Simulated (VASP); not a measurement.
# CeO2 (fluorite type) (Fm-3m) in VASP: notebook

The runs below take CeO2 (fluorite type) through single point, with r2SCAN.

Everything below comes from runs of VASP 6.6.1. Logs are shortened: lines on timing, memory, paths and dates and some standing lists are left out, and cuts for length are marked.

## (1) The cell of the first run

The structure is cubic, space group Fm-3m (No. 225). The conventional cell has a = 5.315 Å, b = 5.315 Å, c = 5.315 Å, α = 90.00°, β = 90.00°, γ = 90.00°. Ce (site symmetry m-3m) has 8 O at 2.30 Å within 3.0 Å. Within 3.0 Å of O (site symmetry -43m) lie 4 Ce at 2.30 Å and 6 O at 2.66 Å.

## (2) Single point, r2SCAN

POSCAR

```
CeO2
1.0
    0.0000000000      2.6573790303      2.6573790303
    2.6573790303      0.0000000000      2.6573790303
    2.6573790303      2.6573790303      0.0000000000
Ce O
1 2
Direct
    0.0000000000      0.0000000000      0.0000000000
    0.2500000000      0.2500000000      0.2500000000
    0.7500000000      0.7500000000      0.7500000000
```

INCAR.step1

```
SYSTEM = CeO2
PREC     = Accurate       ! precision mode
ENCUT    = 520            ! plane-wave cutoff, eV
ISMEAR   = -1             ! smearing method
SIGMA    = 0.1            ! smearing width, eV
LREAL    = .False.        ! projectors in reciprocal space
LASPH    = .True.         ! aspherical terms in the spheres
NELM     = 60             ! most SCF steps
NBANDS   = 19             ! bands
GGA      = PE             ! functional
ALGO     = Normal         ! electronic algorithm
EDIFF    = 1E-4           ! SCF threshold, eV
LWAVE    = .True.         ! write WAVECAR
LCHARG   = .False.        ! write CHGCAR
```

INCAR.step2

```
SYSTEM = CeO2
PREC     = Accurate       ! precision mode
ENCUT    = 520            ! plane-wave cutoff, eV
EDIFF    = 1E-6           ! SCF threshold, eV
ISMEAR   = -1             ! smearing method
SIGMA    = 0.1            ! smearing width, eV
LREAL    = .False.        ! projectors in reciprocal space
LASPH    = .True.         ! aspherical terms in the spheres
NELM     = 60             ! most SCF steps
ALGO     = Normal         ! electronic algorithm
ISIF     = 2              ! what is computed and relaxed
LWAVE    = .False.        ! write WAVECAR
LCHARG   = .False.        ! write CHGCAR
METAGGA  = R2SCAN         ! meta-GGA
LMIXTAU  = .True.       
NBANDS   = 19             ! bands
ISTART   = 1
```

KPOINTS

```
regular mesh
0
Gamma
  11 11 11
  0 0 0
```

Potentials or basis: VASP PAW PBE potentials, release 64 (Ce, O).

On the command line:

```sh
> cat potpaw_PBE.64/Ce/POTCAR potpaw_PBE.64/O/POTCAR > POTCAR
> cp INCAR.step1 INCAR
> mpirun -np 1 vasp_std > vasp.out
> cp INCAR.step2 INCAR
> mpirun -np 1 vasp_std > vasp.out
```

OUTCAR:

```text
SYSTEM = CeO2
   PREC = Accurate
   ENCUT = 520
   EDIFF = 1E-6
   ISMEAR = -1
   LREAL = .False.
   LASPH = .True.
   NELM = 60
   ISIF = 2
   METAGGA = R2SCAN
   ISTART = 1

 ion  position               nearest neighbor table
   1  0.000  0.000  0.000-   2 2.30   3 2.30   3 2.30   3 2.30   3 2.30   2 2.30   2 2.30   2 2.30

   2  0.250  0.250  0.250-   1 2.30   1 2.30   1 2.30   1 2.30
   3  0.750  0.750  0.750-   1 2.30   1 2.30   1 2.30   1 2.30

  LATTYP: Found a face centered cubic cell.
 ALAT       =     5.3147580606

  Lattice vectors:

 A1 = (   0.0000000000,   2.6573790303,   2.6573790303)
 A2 = (   2.6573790303,   0.0000000000,   2.6573790303)
 A3 = (   2.6573790303,   2.6573790303,   0.0000000000)

Analysis of symmetry for initial positions (statically):
=====================================================================
 Subroutine PRICEL returns:
 Original cell was already a primitive cell.

 Routine SETGRP: Setting up the symmetry group for a
 face centered cubic supercell.

 Subroutine GETGRP returns: Found 48 space group operations
 (whereof 48 operations were pure point group operations)
 out of a pool of 48 trial point group operations.

The static configuration has the point symmetry O_h .

Analysis of symmetry for dynamics (positions and initial velocities):
=====================================================================
 Subroutine PRICEL returns:
 Original cell was already a primitive cell.

 Routine SETGRP: Setting up the symmetry group for a
 face centered cubic supercell.

 Subroutine GETGRP returns: Found 48 space group operations
 (whereof 48 operations were pure point group operations)
 out of a pool of 48 trial point group operations.

The dynamic configuration has the point symmetry O_h .

 Subroutine INISYM returns: Found 48 space group operations
 (whereof 48 operations are pure point group operations),
 and found     1 'primitive' translations

----------------------------------------------------------------------------------------

                                     Primitive cell

  volume of cell :      37.5310

  direct lattice vectors                    reciprocal lattice vectors
     0.000000000  2.657379030  2.657379030    -0.188155319  0.188155319  0.188155319
     2.657379030  0.000000000  2.657379030     0.188155319 -0.188155319  0.188155319
     2.657379030  2.657379030  0.000000000     0.188155319  0.188155319 -0.188155319

  length of vectors
     3.758101465  3.758101465  3.758101465     0.325894573  0.325894573  0.325894573

  position of ions in fractional coordinates (direct lattice)
     0.000000000  0.000000000  0.000000000
     0.250000000  0.250000000  0.250000000
     0.750000000  0.750000000  0.750000000

  ion indices of the primitive-cell ions
   primitive index   ion index
                 1           1
                 2           2
                 3           3

----------------------------------------------------------------------------------------

 KPOINTS: regular mesh

Automatic generation of k-mesh.
 Grid dimensions read from file:
 generate k-points for:   11   11   11

 Generating k-lattice:

  Cartesian coordinates                     Fractional coordinates (reciprocal lattice)
    -0.017105029  0.017105029  0.017105029     0.090909091  0.000000000  0.000000000
     0.017105029 -0.017105029  0.017105029     0.000000000  0.090909091  0.000000000
     0.017105029  0.017105029 -0.017105029     0.000000000  0.000000000  0.090909091

  Length of vectors
     0.029626779  0.029626779  0.029626779

  Shift w.r.t. Gamma in fractional coordinates (k-lattice)
     0.000000000  0.000000000  0.000000000

 Subroutine IBZKPT returns following result:
 ===========================================

 Found     56 irreducible k-points:

 Following reciprocal coordinates:
            Coordinates               Weight
  0.000000  0.000000  0.000000      1.000000
  0.090909  0.000000  0.000000      8.000000
  0.181818  0.000000  0.000000      8.000000
  0.272727  0.000000  0.000000      8.000000
  0.363636  0.000000  0.000000      8.000000
  0.454545  0.000000  0.000000      8.000000
[... 16 lines left out ...]
 -0.272727  0.181818  0.000000     24.000000
 -0.181818  0.181818  0.000000     12.000000
 [... further k-points ...]
   k-points           NKPTS =     56   k-points in BZ     NKDIM =     56   number of bands    NBANDS=     19
   number of dos      NEDOS =    301   number of ions     NIONS =      3
   total plane-waves  NPLWV =  21952
   dimension x,y,z NGX =    28 NGY =   28 NGZ =   28
   dimension x,y,z NGXF=    56 NGYF=   56 NGZF=   56
   ions per type =               1   2
   NGX,Y,Z   is equivalent  to a cutoff of  12.39, 12.39, 12.39 a.u.
   NGXF,Y,Z  is equivalent  to a cutoff of  24.77, 24.77, 24.77 a.u.
 SYSTEM =  CeO2
   PREC   = accura    normal or accurate (medium, high low for compatibility)
   ISTART =      1    job   : 0-new  1-cont  2-samecut
   ICHARG =      0    charge: 1-file 2-atom 10-const
   ISPIN  =      1    spin polarized calculation?
   LNONCOLLINEAR =      F non collinear calculations
   LSORBIT =      F    spin-orbit coupling
   LASPH  =      T    aspherical Exc in radial PAW
   ENCUT  =  520.0 eV  38.22 Ry    6.18 a.u.   6.99  6.99  6.99*2*pi/ulx,y,z
   NELM   =     60;   NELMIN=  2; NELMDL=  0     # of ELM steps
   EDIFF  = 0.1E-05   stopping-criterion for ELM
   LREAL  =      F    real-space projection
   EDIFFG = 0.1E-04   stopping-criterion for IOM
   NSW    =      0    number of steps for IOM
   IBRION =     -1    ionic relax: 0-MD 1-quasi-New 2-CG
   NFREE  =      0    steps in history (QN), initial steepest desc. (CG)
   ISIF   =      2    stress and relaxation
   ISYM   =      2    0-nonsym 1-usesym 2-fastsym
   POTIM  = 0.5000    time-step for ionic-motion
   TEBEG  =    0.0;   TEEND  =   0.0 temperature during run
   PSTRESS=    0.0 pullay stress
   NELECT =      24.0000    total number of electrons
   NUPDOWN=      -1.0000    fix difference up-down
   EMIN   =  10.00;   EMAX   =-10.00  energy-range for DOS
   EFERMI =   0.00;   METHOD = LEGACY
   ISMEAR =    -1;   SIGMA  =   0.10  broadening in eV -4-tet -1-fermi 0-gaus
   EFERMI_NEDOS =   21; number of points for ismear=-14 and -15
   IALGO  =     38    algorithm
   IMIX   =      4    mixing-type and parameters
     AMIX     =   0.40;   BMIX     =  1.00
     AMIX_MAG =   1.60;   BMIX_MAG =  1.00
  volume/ion in A,a.u.               =      12.51        84.42
  Fermi-wavevector in a.u.,A,eV,Ry     =   1.410420  2.665307 27.065854  1.989284
  Thomas-Fermi vector in A             =   2.532375
   LORBIT       =      0    0 simple, 1 ext, 2 COOP (PROOUT), +10 PAW based schemes
   METAGGA = R2SCAN    functional components
   LHFCALC =     F    Hartree Fock is set to
   AEXX    =    0.0000 exact exchange contribution
   IVDW    =     0    specifies the selected vdW correction
   LEPSILON=     F    determine dielectric tensor
   LRPA    =     F    only Hartree local field effects (RPA)
 non-spin polarized calculation
  energy-cutoff  :      520.00
  volume of cell :       37.53
 maximum number of plane-waves:      1026
   NGX = 13   NGY = 13   NGZ = 13

 number of electron      24.0000014 magnetization

 Free energy of the ion-electron system (eV)
  ---------------------------------------------------
  ext. energy  EPLUGINS =         0.00000000
  ---------------------------------------------------
  free energy    TOTEN  =       -53.91067387 eV

  energy without entropy =      -53.91066687  energy(sigma->0) =      -53.91067037

 E-fermi :   6.8044     XC(G=0): -12.3750

 val. band max:        5.6885262414   @ k =  -0.2727   0.2727   0.0000
 cond. band min:       8.0823414536   @ k =  -0.4545   0.0909   0.0000
 fundamental gap:      2.3938152122
 Fermi energy:         6.8043523827

 k-point     1 :       0.0000    0.0000    0.0000
  band No.  band energies     occupation
      1     -27.7882      2.00000
      2     -11.7442      2.00000
      3     -10.8871      2.00000
      4      -9.3363      2.00000
      5      -9.3363      2.00000
      6      -9.3363      2.00000
[... 11 lines left out ...]
     18       9.1792      0.00000
     19       9.1792      0.00000

 k-point     2 :       0.0909    0.0000    0.0000
  band No.  band energies     occupation
      1     -27.7663      2.00000
      2     -12.0537      2.00000
      3     -10.9545      2.00000
      4      -9.3616      2.00000
      5      -9.3616      2.00000
      6      -9.0337      2.00000
[... 11 lines left out ...]
     18       9.1208      0.00000
     19       9.1208      0.00000

 k-point     3 :       0.1818    0.0000    0.0000
  band No.  band energies     occupation
      1     -27.7058      2.00000
      2     -12.6746      2.00000
      3     -11.1529      2.00000
      4      -9.4279      2.00000
      5      -9.4279      2.00000
      6      -8.3934      2.00000
[... 11 lines left out ...]
     18       9.0222      0.00000
     19       9.0222      0.00000

 k-point     4 :       0.2727    0.0000    0.0000
  band No.  band energies     occupation
      1     -27.6247      2.00000
      2     -13.2981      2.00000
      3     -11.3985      2.00000
      4      -9.5119      2.00000
      5      -9.5119      2.00000
      6      -7.7218      2.00000
[... 11 lines left out ...]
     18       8.9843      0.00000
     19       8.9843      0.00000

 k-point     5 :       0.3636    0.0000    0.0000
  band No.  band energies     occupation
      1     -27.5483      2.00000
      2     -13.7824      2.00000
      3     -11.6046      2.00000
      4      -9.5865      2.00000
      5      -9.5865      2.00000
      6      -7.1823      2.00000
[... 11 lines left out ...]
     18       9.0106      0.00000
     19       9.0131      0.00000
[... 334 lines left out ...]
      2     -13.9205      2.00000
      3     -12.6158      2.00000
      4      -9.7538      2.00000
      5      -8.7113      2.00000
      6      -7.1302      2.00000
[... 11 lines left out ...]
     18       8.8961      0.00000
     19       9.1866      0.00000

 k-point    22 :      -0.3636    0.1818    0.0000
  band No.  band energies     occupation
      1     -27.4744      2.00000
      2     -13.8076      2.00000
      3     -12.6506      2.00000
      4      -9.6859      2.00000
      5      -8.6199      2.00000
      6      -7.3157      2.00000
[... 11 lines left out ...]
     18       8.8406      0.00000
     19       9.1488      0.00000

 k-point    23 :      -0.2727    0.1818    0.0000
  band No.  band energies     occupation
      1     -27.5266      2.00000
      2     -13.5804      2.00000
      3     -12.4224      2.00000
      4      -9.5904      2.00000
      5      -8.6743      2.00000
      6      -7.6167      2.00000
[... 11 lines left out ...]
     18       8.8044      0.00000
     19       9.0460      0.00000

 k-point    24 :      -0.1818    0.1818    0.0000
  band No.  band energies     occupation
      1     -27.5975      2.00000
      2     -13.2904      2.00000
      3     -11.9607      2.00000
      4      -9.4962      2.00000
      5      -8.9448      2.00000
      6      -7.8965      2.00000
[... 11 lines left out ...]
     18       8.8145      0.00000
     19       8.9629      0.00000

 [... further k-points ...]
[... 5 lines left out ...]
  --------------------------------------------------------------------------------------
  -------------------------------------------------------------------------------------
  Total        3.4967454      3.4967454      3.4967454      0.0000000      0.0000000      0.0000000
  in kB      149.2739737    149.2739737    149.2739737      0.0000000      0.0000000      0.0000000
  external PRESSURE =     149.2739737 kB  Pullay stress =       0.0000000 kB

 VOLUME and BASIS-vectors are now :
 -----------------------------------------------------------------------------
  energy-cutoff  :      520.00
  volume of cell :       37.53
      direct lattice vectors                 reciprocal lattice vectors
     0.000000000  2.657379030  2.657379030    -0.188155319  0.188155319  0.188155319
     2.657379030  0.000000000  2.657379030     0.188155319 -0.188155319  0.188155319
     2.657379030  2.657379030  0.000000000     0.188155319  0.188155319 -0.188155319

 POSITION                                       TOTAL-FORCE (eV/Angst)
 -----------------------------------------------------------------------------------
      0.00000      0.00000      0.00000        -0.000000     -0.000000     -0.000000
      1.32869      1.32869      1.32869        -0.000000     -0.000000      0.000000
      3.98607      3.98607      3.98607         0.000000      0.000000     -0.000000
 -----------------------------------------------------------------------------------
    total drift:                                0.000000      0.000000      0.000000

  FREE ENERGIE OF THE ION-ELECTRON SYSTEM (eV)
  ---------------------------------------------------
  free  energy   TOTEN  =       -53.9106738716 eV

  energy  without entropy=      -53.9106668651  energy(sigma->0) =      -53.91067037
```

Wall time 1.7 min (1 thread of Intel Xeon 6975P-C (Granite Rapids), shared host); peak memory 0.2 GiB.

What came out:

```
Free energy            : -53.9107 eV
Pressure               : 14.9 GPa
Band gap on the k mesh : 2.39 eV (least direct gap 2.50 eV)
```

Levels at points of the mesh, in eV from the valence-band top:
```csv
k point,band 8,band 9,band 10,band 11,band 12,band 13,band 14,band 15,band 16,band 17
"(0.00, 0.00, 0.00)",-4.32,-4.32,-0.74,-0.74,-0.74,2.85,2.85,2.85,3.07,3.49
```

Caveat: the cell stands under pressure; the PAW data sets were made with another functional, which shifts forces and pressure a little; spin-orbit coupling is left out, which moves the levels of the heavy elements; an odd mesh through Γ misses points on the zone boundary, where band edges can lie.

[end of part 1 of 3]
